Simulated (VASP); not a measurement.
Write the native input for VASP 6.6.1 that does the following.

```yaml
Task: dielectric tensor
Functional: PBE
Potentials_or_basis: VASP PAW PBE potentials, release 64 (Cs_sv, Br)
Cutoff: 400 eV
k_mesh: 7 × 7 × 7
Occupations: gaussian, width 0.01 eV
Spin: no spin polarisation
Dipole_correction: no
Further_INCAR_settings: ALGO = Normal; EDIFF = 1e-08
```

The structure of CsBr lies in POSCAR:

```
CsBr
1.0
    4.3256222200      0.0000000000      0.0000000000
    0.0000000000      4.3256222200      0.0000000000
    0.0000000000      0.0000000000      4.3256222200
Cs Br
1 1
Direct
    0.0000000000      0.0000000000      0.0000000000
    0.5000000000      0.5000000000      0.5000000000
```

These files were run (other wordings do the same):

INCAR

```
PREC = Accurate ; ENCUT = 400
EDIFF = 1E-8 ; ISMEAR = 0
SIGMA = 0.01 ; LREAL = F
LASPH = T ; NELM = 120
ALGO = Normal ; ISIF = 2
LWAVE = F ; LCHARG = F
GGA = PE ; LEPSILON = T
GGA_COMPAT = F
```

KPOINTS

```
regular mesh
0
Gamma
  7 7 7
```

Potentials or basis: VASP PAW PBE potentials, release 64 (Cs_sv, Br).

Command:

```bash
$ cat potpaw_PBE.64/Cs_sv/POTCAR potpaw_PBE.64/Br/POTCAR > POTCAR
$ mpirun -np 1 vasp_std > vasp.out
```

It gave:

```yaml
Band_gap_on_the_k_mesh: 4.42 eV
Electronic_dielectric_tensor_diagonal: 3.01
Born_charges_mean_of_the_diagonal: Cs +1.32; Br -1.32 e
```

Caveat: spin-orbit coupling is left out, which moves the levels of the heavy elements; an odd mesh through Γ misses points on the zone boundary, where band edges can lie.

Wall time 100 s on 1 thread of Intel(R) Xeon(R) Platinum 8259CL CPU @ 2.50GHz (Skylake/Cascade Lake), with other jobs on the host, peak memory 0.22 GiB.
